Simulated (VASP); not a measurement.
# Ta2Si (P1) in VASP: further runs

Ta2Si is run at these levels: r2SCAN; tasks: single point.

All numbers are computed with VASP 6.6.1; they aren't measurements. Logs are shortened: lines on timing, memory, paths and dates and some standing lists are left out, and cuts for length are marked.

**1. The cell of the first run**

The typed cell holds 6 atoms: a = 5.054 Å, b = 4.996 Å, c = 5.042 Å, α = 103.36°, β = 105.83°, γ = 120.21°.

**2. Single point, r2SCAN**

Input file POSCAR:

```
Ta2Si
1.0
   -3.1352151937      3.0490344036      2.5335149993
    3.0934842448     -3.0435399949      2.4757331291
    3.1303686861      3.0386934872     -2.5267923988
Ta Si
4 2
Direct
    0.6550624683      0.8006492982      0.5160073376
    0.8287755016      0.3508092333      0.1609851986
    0.3803075488      0.1684540182      0.5109796438
    0.1759711353      0.6916033230      0.8411975825
    0.2697333859      0.2604811963     -0.0109546062
    0.7722034753      0.7847609141     -0.0022377297
```

Input file INCAR.step1:

```
SYSTEM = Ta2Si
  ALGO = Normal
  EDIFF = 1E-4
  ENCUT = 520
  GGA = PE
  ISMEAR = 0
  LASPH = .TRUE.
  LCHARG = .FALSE.
  LREAL = .FALSE.
  LWAVE = .TRUE.
  NBANDS = 35
  NELM = 100
  PREC = Accurate
  SIGMA = 0.1
```

Input file INCAR.step2:

```
SYSTEM = Ta2Si
  ALGO = Normal
  EDIFF = 1E-7
  ENCUT = 520
  ISIF = 2
  ISMEAR = 0
  ISTART = 1
  LASPH = .TRUE.
  LCHARG = .FALSE.
  LMIXTAU = .TRUE.
  LREAL = .FALSE.
  LWAVE = .FALSE.
  METAGGA = R2SCAN
  NBANDS = 35
  NELM = 100
  PREC = Accurate
  SIGMA = 0.1
```

Input file KPOINTS:

```
k-points
0
G
  1 1 1
  0 0 0
```

Potentials or basis: VASP PAW PBE potentials, release 64 (Ta_pv, Si).

The run is started by

```
> cat potpaw_PBE.64/Ta_pv/POTCAR potpaw_PBE.64/Si/POTCAR > POTCAR
> cp INCAR.step1 INCAR
> mpirun -np 1 vasp_gam > vasp.out
> cp INCAR.step2 INCAR
> mpirun -np 1 vasp_gam > vasp.out
```

OUTCAR:

```text
SYSTEM = Ta2Si
   EDIFF = 1E-7
   ENCUT = 520
   ISIF = 2
   ISMEAR = 0
   ISTART = 1
   LASPH = .TRUE.
   LREAL = .FALSE.
   METAGGA = R2SCAN
   NELM = 100
   PREC = Accurate

 ion  position               nearest neighbor table
   1  0.655  0.801  0.516-   6 2.37   5 2.59   5 2.62   3 2.73   3 2.81   6 2.82   4 3.07   2 3.16
                             4 3.18   3 3.18   2 3.21   2 3.28   4 3.33   4 3.45   2 3.50
   2  0.829  0.351  0.161-   5 2.48   6 2.60   6 2.60   5 2.79   4 2.84   4 2.90   4 2.96   3 3.03
                             3 3.15   1 3.16   3 3.18   1 3.21   1 3.28   1 3.50   3 3.51
   3  0.380  0.168  0.511-   5 2.61   6 2.67   6 2.69   1 2.73   5 2.73   1 2.81   2 3.03   4 3.09
                             4 3.13   2 3.15   4 3.17   2 3.18   1 3.18   4 3.51   2 3.51
   4  0.176  0.692  0.841-   5 2.52   6 2.58   5 2.65   6 2.65   2 2.84   2 2.90   2 2.96   1 3.07
                             3 3.09   3 3.13   3 3.17   1 3.18   1 3.33   1 3.45   3 3.51
   5  0.270  0.260  0.989-   6 2.46   2 2.48   4 2.52   6 2.55   1 2.59   3 2.61   1 2.62   4 2.65
                             3 2.73   2 2.79
   6  0.772  0.785  0.998-   1 2.37   5 2.46   5 2.55   4 2.58   2 2.60   2 2.60   4 2.65   3 2.67
                             3 2.69   1 2.82

  LATTYP: Found a triclinic cell.
 ALAT       =    12.2702591371
 B/A-ratio  =     0.7037560081
 C/A-ratio  =     0.8285211995
 COS(alpha) =     0.0003945865
 COS(beta)  =     0.4679344185
 COS(gamma) =     0.8795463085

  Lattice vectors:

 A1 = (  -9.2756062268,   3.0428920939,  -7.4339219878)
 A2 = (  -3.0517532959,   3.0380455862,  -7.4849812575)
 A3 = (  -9.3542216170,  -3.0338469795,   2.5778516685)

Analysis of symmetry for initial positions (statically):
=====================================================================
 Subroutine PRICEL returns:
 Original cell was already a primitive cell.

 Routine SETGRP: Setting up the symmetry group for a
 triclinic supercell.

 Subroutine GETGRP returns: Found  1 space group operations
 (whereof  1 operations were pure point group operations)
 out of a pool of  2 trial point group operations.

The static configuration has the point symmetry C_1 .

Analysis of symmetry for dynamics (positions and initial velocities):
=====================================================================
 Subroutine PRICEL returns:
 Original cell was already a primitive cell.

 Routine SETGRP: Setting up the symmetry group for a
 triclinic supercell.

 Subroutine GETGRP returns: Found  1 space group operations
 (whereof  1 operations were pure point group operations)
 out of a pool of  2 trial point group operations.

The dynamic configuration has the point symmetry C_1 .

 Subroutine INISYM returns: Found  1 space group operations
 (whereof  1 operations are pure point group operations),
 and found     1 'primitive' translations

----------------------------------------------------------------------------------------

                                     Primitive cell

  volume of cell :      94.8914

  direct lattice vectors                    reciprocal lattice vectors
    -3.135215194  3.049034404  2.533514999     0.001764119  0.164046035  0.199465520
     3.093484245 -3.043539995  2.475733129     0.162320931 -0.000092718  0.200983120
     3.130368686  3.038693487 -2.526792399     0.160809700  0.164391640  0.001159357

  length of vectors
     5.054194630  4.996202058  5.041581701     0.258264801  0.258345326  0.229968943

  position of ions in fractional coordinates (direct lattice)
     0.655062468  0.800649298  0.516007338
     0.828775502  0.350809233  0.160985199
     0.380307549  0.168454018  0.510979644
     0.175971135  0.691603323  0.841197583
     0.269733386  0.260481196  0.989045394
     0.772203475  0.784760914  0.997762270

  ion indices of the primitive-cell ions
   primitive index   ion index
                 1           1
                 2           2
                 3           3
                 4           4
                 5           5
                 6           6

----------------------------------------------------------------------------------------

 KPOINTS: k-points

Automatic generation of k-mesh.
 Grid dimensions read from file:
 generate k-points for:    1    1    1

 Generating k-lattice:

  Cartesian coordinates                     Fractional coordinates (reciprocal lattice)
     0.001764119  0.164046035  0.199465520     1.000000000  0.000000000 -0.000000000
     0.162320931 -0.000092718  0.200983120     0.000000000  1.000000000 -0.000000000
     0.160809700  0.164391640  0.001159357    -0.000000000  0.000000000  1.000000000

  Length of vectors
     0.258264801  0.258345326  0.229968943

  Shift w.r.t. Gamma in fractional coordinates (k-lattice)
     0.000000000  0.000000000  0.000000000

 Subroutine IBZKPT returns following result:
 ===========================================

 Found      1 irreducible k-points:

 Following reciprocal coordinates:
            Coordinates               Weight
  0.000000  0.000000  0.000000      1.000000
   k-points           NKPTS =      1   k-points in BZ     NKDIM =      1   number of bands    NBANDS=     35
   number of dos      NEDOS =    301   number of ions     NIONS =      6
   total plane-waves  NPLWV =  64000
   dimension x,y,z NGX =    40 NGY =   40 NGZ =   40
   dimension x,y,z NGXF=    80 NGYF=   80 NGZF=   80
   ions per type =               4   2
   NGX,Y,Z   is equivalent  to a cutoff of  13.16, 13.31, 13.19 a.u.
   NGXF,Y,Z  is equivalent  to a cutoff of  26.31, 26.62, 26.38 a.u.
 SYSTEM =  Ta2Si
   PREC   = accura    normal or accurate (medium, high low for compatibility)
   ISTART =      1    job   : 0-new  1-cont  2-samecut
   ICHARG =      0    charge: 1-file 2-atom 10-const
   ISPIN  =      1    spin polarized calculation?
   LNONCOLLINEAR =      F non collinear calculations
   LSORBIT =      F    spin-orbit coupling
   LASPH  =      T    aspherical Exc in radial PAW
   ENCUT  =  520.0 eV  38.22 Ry    6.18 a.u.   9.40  9.29  9.37*2*pi/ulx,y,z
   NELM   =    100;   NELMIN=  2; NELMDL=  0     # of ELM steps
   EDIFF  = 0.1E-06   stopping-criterion for ELM
   LREAL  =      F    real-space projection
   EDIFFG = 0.1E-05   stopping-criterion for IOM
   NSW    =      0    number of steps for IOM
   IBRION =     -1    ionic relax: 0-MD 1-quasi-New 2-CG
   NFREE  =      0    steps in history (QN), initial steepest desc. (CG)
   ISIF   =      2    stress and relaxation
   ISYM   =      2    0-nonsym 1-usesym 2-fastsym
   POTIM  = 0.5000    time-step for ionic-motion
   TEBEG  =    0.0;   TEEND  =   0.0 temperature during run
   PSTRESS=    0.0 pullay stress
   NELECT =      52.0000    total number of electrons
   NUPDOWN=      -1.0000    fix difference up-down
   EMIN   =  10.00;   EMAX   =-10.00  energy-range for DOS
   EFERMI =   0.00;   METHOD = LEGACY
   ISMEAR =     0;   SIGMA  =   0.10  broadening in eV -4-tet -1-fermi 0-gaus
   EFERMI_NEDOS =   21; number of points for ismear=-14 and -15
   IALGO  =     38    algorithm
   IMIX   =      4    mixing-type and parameters
     AMIX     =   0.40;   BMIX     =  1.00
     AMIX_MAG =   1.60;   BMIX_MAG =  1.00
  volume/ion in A,a.u.               =      15.82       106.73
  Fermi-wavevector in a.u.,A,eV,Ry     =   1.339678  2.531624 24.418879  1.794737
  Thomas-Fermi vector in A             =   2.468051
   LORBIT       =      0    0 simple, 1 ext, 2 COOP (PROOUT), +10 PAW based schemes
   METAGGA = R2SCAN    functional components
   LHFCALC =     F    Hartree Fock is set to
   AEXX    =    0.0000 exact exchange contribution
   IVDW    =     0    specifies the selected vdW correction
   LEPSILON=     F    determine dielectric tensor
   LRPA    =     F    only Hartree local field effects (RPA)
 non-spin polarized calculation
 Gauss-broadening in eV      SIGMA  =   0.10
  energy-cutoff  :      520.00
  volume of cell :       94.89
 maximum number of plane-waves:      1291
 NGX is ok and might be reduce to    40
   NGX = 19   NGY = 19   NGZ = 19

 number of electron      52.0000000 magnetization

 Free energy of the ion-electron system (eV)
  ---------------------------------------------------
  ext. energy  EPLUGINS =         0.00000000
  ---------------------------------------------------
  free energy    TOTEN  =      -210.91039770 eV

  energy without entropy =     -210.91039723  energy(sigma->0) =     -210.91039747

 E-fermi :   8.2533     XC(G=0): -13.4859

 val. band max:        7.9013657367   @ k =   0.0000   0.0000   0.0000
 cond. band min:       8.6052341266   @ k =   0.0000   0.0000   0.0000
 fundamental gap:      0.7038683899
 Fermi energy:         8.2533004261

 k-point     1 :       0.0000    0.0000    0.0000
  band No.  band energies     occupation
      1     -28.3330      2.00000
      2     -28.2266      2.00000
      3     -28.1582      2.00000
      4     -28.0787      2.00000
      5     -28.0223      2.00000
      6     -27.9778      2.00000
      7     -27.9050      2.00000
      8     -27.8456      2.00000
      9     -27.6793      2.00000
     10     -27.4307      2.00000
     11     -27.3782      2.00000
     12     -27.3184      2.00000
     13      -5.1465      2.00000
     14      -0.1674      2.00000
     15       2.1530      2.00000
     16       2.4404      2.00000
     17       2.9763      2.00000
     18       3.1693      2.00000
     19       4.7045      2.00000
     20       4.7629      2.00000
     21       4.9983      2.00000
     22       5.0476      2.00000
     23       5.1578      2.00000
     24       5.6001      2.00000
     25       7.5548      2.00000
     26       7.9014      2.00000
     27       8.6052      0.00000
     28       8.9288      0.00000
     29       9.1951      0.00000
     30       9.2261      0.00000
     31       9.3503      0.00000
     32       9.8044      0.00000
     33      11.3792      0.00000
     34      12.2516      0.00000
     35      13.1975      0.00000

------------------------ aborting loop because EDIFF is reached ----------------------------------------

  FORCE on cell =-STRESS in cart. coord.  units (eV):
  Direction    XX          YY          ZZ          XY          YZ          ZX
  --------------------------------------------------------------------------------------
  -------------------------------------------------------------------------------------
  Total       -3.4921109      5.8179541     25.3773033     -2.5726212     -4.3685376      1.3814830
  in kB      -58.9619695     98.2322834    428.4788805    -43.4369980    -73.7598501     23.3254214
  external PRESSURE =     155.9163981 kB  Pullay stress =       0.0000000 kB

 VOLUME and BASIS-vectors are now :
 -----------------------------------------------------------------------------
  energy-cutoff  :      520.00
  volume of cell :       94.89
      direct lattice vectors                 reciprocal lattice vectors
    -3.135215194  3.049034404  2.533514999     0.001764119  0.164046035  0.199465520
     3.093484245 -3.043539995  2.475733129     0.162320931 -0.000092718  0.200983120
     3.130368686  3.038693487 -2.526792399     0.160809700  0.164391640  0.001159357

 POSITION                                       TOTAL-FORCE (eV/Angst)
 -----------------------------------------------------------------------------------
      2.03833      1.12849      2.33796        -1.935086     -1.697893      5.361752
     -1.00922      1.94845      2.56145        -1.588094      2.153402      0.524417
      0.92832      2.19958      0.08942         1.977528     -3.821628     -2.511131
      4.22102      0.98776      0.03252        -0.713178      1.548940     -1.139471
      3.05620      3.03505     -1.17086         1.203059     -0.652929     -0.466009
      3.12999      2.99792      1.37811         1.055771      2.470108     -1.769558
 -----------------------------------------------------------------------------------
    total drift:                               -0.000048     -0.000020     -0.000022

  FREE ENERGIE OF THE ION-ELECTRON SYSTEM (eV)
  ---------------------------------------------------
  free  energy   TOTEN  =      -210.9103977029 eV

  energy  without entropy=     -210.9103972315  energy(sigma->0) =     -210.91039747
```

It took 30 s on 1 thread of AMD EPYC 9R14 (Zen 4), shared host; peak memory 0.21 GiB.

Results:

```
Free energy            : -210.9104 eV
Pressure               : 15.6 GPa
Largest force          : 5.948 eV/Å
Band gap on the k mesh : 0.70 eV
```

Forces in eV/Å, atoms in the order of the input:
```
Ta  -1.935 -1.698  5.362
Ta  -1.588  2.153  0.524
Ta   1.978 -3.822 -2.511
Ta  -0.713  1.549 -1.139
Si   1.203 -0.653 -0.466
Si   1.056  2.470 -1.770
```

Stress tensor (GPa, compression positive):
```
-5.90 -4.34  2.33
-4.34  9.82 -7.38
 2.33 -7.38 42.85
```

Levels at points of the mesh, in eV from the valence-band top:
```tsv
k point	band 23	band 24	band 25	band 26	band 27	band 28	band 29	band 30
(0.00, 0.00, 0.00)	-2.74	-2.30	-0.35	0.00	0.70	1.03	1.29	1.32
```

Caveat: the k points lie up to 1.62 Å⁻¹ apart; the PAW data sets were made with another functional, which shifts forces and pressure a little; spin-orbit coupling is left out, which moves the levels of the heavy elements.

**3. Single point, r2SCAN**

POSCAR is that of step 2.

Input file INCAR.step1:

```
PREC = Accurate
ENCUT = 520
ISMEAR = 0
SIGMA = 0.1
LREAL = F
LASPH = T
NELM = 100
NBANDS = 35
GGA = PE
ALGO = Normal
EDIFF = 1E-4
LWAVE = T
LCHARG = F
```

Input file INCAR.step2:

```
PREC = Accurate
ENCUT = 520
EDIFF = 1E-6
ISMEAR = 0
SIGMA = 0.1
LREAL = F
LASPH = T
NELM = 100
ALGO = Normal
ISIF = 2
LWAVE = F
LCHARG = F
METAGGA = R2SCAN
LMIXTAU = T
NBANDS = 35
ISTART = 1
```

Input file KPOINTS:

```
regular mesh
0
Gamma
  2 2 2
```

Potentials or basis: VASP PAW PBE potentials, release 64 (Ta_pv, Si).

The run is started by

```
> cat potpaw_PBE.64/Ta_pv/POTCAR potpaw_PBE.64/Si/POTCAR > POTCAR
> cp INCAR.step1 INCAR
> mpirun -np 1 vasp_std > vasp.out
> cp INCAR.step2 INCAR
> mpirun -np 1 vasp_std > vasp.out
```

Wall time 93 s (1 thread of AMD EPYC 9R14 (Zen 4), shared host); peak memory 0.22 GiB.

The run converged. Its results:

```
Free energy            : -214.4553 eV
Pressure               : 9.4 GPa
Largest force          : 4.260 eV/Å
Band gap on the k mesh : zero (band 26 reaches 7.99 eV, above the bottom of band 27 at 7.50 eV)
```

Forces in eV/Å, atoms in the order of the input:
```
Ta  -0.830 -2.956  2.953
Ta  -0.227  2.642  0.488
Ta   0.391 -1.215 -0.271
Ta  -1.858  0.182 -1.025
Si   1.147 -1.009 -0.463
Si   1.377  2.356 -1.681
```

Stress tensor (GPa, compression positive):
```
 6.74  0.33  3.56
 0.33 15.58 -4.19
 3.56 -4.19  5.76
```

Levels at points of the mesh, in eV from the Fermi level:
```
           k point  band 22  band 23  band 24  band 25  band 26  band 27  band 28  band 29  band 30  band 31
(0.00, 0.00, 0.00)    -2.62    -2.60    -2.17    -0.05     0.28     0.94     1.12     1.37     1.47     1.51
(0.50, 0.00, 0.00)    -2.31    -2.10    -1.76    -1.30    -0.85     0.25     0.79     1.79     1.96     2.35
(0.00, 0.50, 0.00)    -2.43    -2.08    -1.88    -1.48    -1.30     0.47     1.13     1.66     1.84     2.66
(0.50, 0.50, 0.00)    -2.49    -2.31    -1.73    -0.30    -0.04     0.28     0.61     1.06     2.04     3.21
(0.00, 0.00, 0.50)    -2.35    -1.94    -1.68    -0.82    -0.19     0.11     0.80     1.48     1.73     3.32
(0.50, 0.00, 0.50)    -2.31    -2.19    -1.67    -1.32    -0.85     0.44     0.54     1.83     2.15     2.53
(0.00, 0.50, 0.50)    -2.36    -2.24    -1.82    -1.45    -1.31     0.50     1.16     1.86     2.21     2.62
(0.50, 0.50, 0.50)    -1.80    -1.60    -1.27    -1.09    -0.69    -0.20     0.00     0.88     1.27     2.42
```

Caveat: the k points lie up to 0.81 Å⁻¹ apart; the PAW data sets were made with another functional, which shifts forces and pressure a little; spin-orbit coupling is left out, which moves the levels of the heavy elements.

**4. Single point, r2SCAN**

POSCAR is that of step 3.

Input file INCAR.step1:

```
SYSTEM = Ta2Si
PREC = Accurate
ENCUT = 520
ISMEAR = 0
SIGMA = 0.1
LREAL = .FALSE.
LASPH = .TRUE.
NELM = 100
NBANDS = 35
GGA = PE
ALGO = Normal
EDIFF = 1E-4
LWAVE = .TRUE.
LCHARG = .FALSE.
```

Input file INCAR.step2:

```
SYSTEM = Ta2Si
PREC = Accurate
ENCUT = 520
EDIFF = 1E-6
ISMEAR = 0
SIGMA = 0.1
LREAL = .FALSE.
LASPH = .TRUE.
NELM = 100
ALGO = Normal
ISIF = 2
LWAVE = .FALSE.
LCHARG = .FALSE.
METAGGA = R2SCAN
LMIXTAU = .TRUE.
NBANDS = 35
ISTART = 1
```

Input file KPOINTS:

```
regular mesh
0
G
  4 4 2
  0 0 0
```

The run is started by

```
> cat potpaw_PBE.64/Ta_pv/POTCAR potpaw_PBE.64/Si/POTCAR > POTCAR
> cp INCAR.step1 INCAR
> mpirun -np 1 vasp_std > vasp.out
> cp INCAR.step2 INCAR
> mpirun -np 1 vasp_std > vasp.out
```

Run time: 3.3 min. Hardware: 1 thread of AMD EPYC 9R14 (Zen 4), shared host; peak memory 0.24 GiB.

It converged, with:

```yaml
Free_energy: -214.4593 eV
Pressure: 8.6 GPa
Largest_force: 4.427 eV/Å
Band_gap_on_the_k_mesh: zero (band 26 reaches 7.95 eV, above the bottom of band 27 at 7.50 eV)
```

Forces in eV/Å, atoms in the order of the input:
```
Ta  -1.046 -2.806  3.260
Ta  -0.421  2.395  0.456
Ta   0.520 -1.190 -0.594
Ta  -1.737  0.245 -0.869
Si   1.350 -1.043 -0.542
Si   1.335  2.400 -1.711
```

Stress tensor (GPa, compression positive):
```
 3.96 -2.47  4.19
-2.47 12.93 -2.22
 4.19 -2.22  8.97
```

Levels at points of the mesh, in eV from the Fermi level:
```csv
k point,band 22,band 23,band 24,band 25,band 26,band 27,band 28,band 29,band 30,band 31
"(0.00, 0.00, 0.00)",-2.50,-2.50,-2.04,0.07,0.37,1.03,1.27,1.50,1.58,1.64
"(0.50, 0.00, 0.00)",-2.20,-1.99,-1.65,-1.20,-0.76,0.39,0.92,1.92,2.10,2.45
"(0.00, 0.50, 0.00)",-2.33,-1.95,-1.76,-1.37,-1.19,0.58,1.27,1.80,1.96,2.78
"(0.50, 0.50, 0.00)",-2.38,-2.19,-1.63,-0.18,0.10,0.40,0.75,1.17,2.16,3.33
"(0.00, 0.00, 0.50)",-2.18,-1.85,-1.57,-0.70,-0.07,0.22,0.91,1.59,1.82,3.47
"(0.50, 0.00, 0.50)",-2.19,-2.08,-1.56,-1.23,-0.76,0.58,0.67,1.97,2.29,2.64
"(0.00, 0.50, 0.50)",-2.26,-2.11,-1.70,-1.35,-1.21,0.63,1.29,2.00,2.33,2.74
"(0.50, 0.50, 0.50)",-1.71,-1.45,-1.18,-0.95,-0.59,-0.08,0.12,0.99,1.41,2.56
```

Caveat: the k points lie up to 0.72 Å⁻¹ apart; the PAW data sets were made with another functional, which shifts forces and pressure a little; spin-orbit coupling is left out, which moves the levels of the heavy elements.

**5. Overview**

```tsv
k mesh	gap on the mesh (eV)	pressure (GPa)	largest force (eV/Å)
1 × 1 × 1	0.70	15.6	5.95
2 × 2 × 2	none	9.4	4.26
4 × 4 × 2	none	8.6	4.43
```

Alike in all rows: task single point; level r2SCAN; potentials or basis VASP PAW PBE potentials, release 64 (Ta_pv, Si); no spin polarisation; cell as given; cutoff (eV) 520; smearing gaussian 0.1 eV.

Caveats: all runs use coarse meshes; the PAW data sets were made with another functional, which shifts forces and pressure a little; spin-orbit coupling is left out, which moves the levels of the heavy elements.

Total energies depend on the potentials used, so only differences within one code and one set of settings carry meaning.
